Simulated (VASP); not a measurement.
BaAlSi, 3 atoms in the cell. Symmetry: Amm2, No. 38, orthorhombic system. The conventional cell has a = 5.226 Å, b = 4.308 Å, c = 7.461 Å, α = 90.00°, β = 90.00°, γ = 90.00°. Within 4.6 Å of Ba (site symmetry mm2) lie 6 Al at 3.50 to 3.87 Å and 6 Si at 3.50 to 3.87 Å and 6 Ba at 4.31 Å. Al (site symmetry mm2) has 1 Si at 1.74 Å within 2.3 Å. Within 2.3 Å of Si (site symmetry mm2) lie 1 Al at 1.74 Å.  This cell differs from its parent crystal: shortest bond scaled by 0.7.

```yaml
Program: VASP 6.6.1
Task: electric field gradients
Functional: r2SCAN
Potentials_or_basis: VASP PAW PBE potentials, release 64 (Ba_sv, Al, Si)
Cutoff: 520 eV
k_mesh: 8 × 8 × 6
Occupations: fermi-dirac, width 0.05 eV
Spin: no spin polarisation
Dipole_correction: no
Further_INCAR_settings: ALGO = Normal; EDIFF = 1e-08; NBANDS = 16
```

Potentials or basis: VASP PAW PBE potentials, release 64 (Ba_sv, Al, Si).

Run with:

```console
$ cat potpaw_PBE.64/Ba_sv/POTCAR potpaw_PBE.64/Al/POTCAR potpaw_PBE.64/Si/POTCAR > POTCAR
$ cp INCAR.step1 INCAR
$ mpirun -np 1 vasp_std > vasp.out
$ cp INCAR.step2 INCAR
$ mpirun -np 1 vasp_std > vasp.out
```

Hardware: 1 thread of Oxide Virtual Turin-like Processor (shared host).

Problem. Estimate the wall time of this run.

Solution. Wall time 16 min on 1 thread of Oxide Virtual Turin-like Processor, with other jobs on the host, peak memory 0.26 GiB. Counts: k points 84.
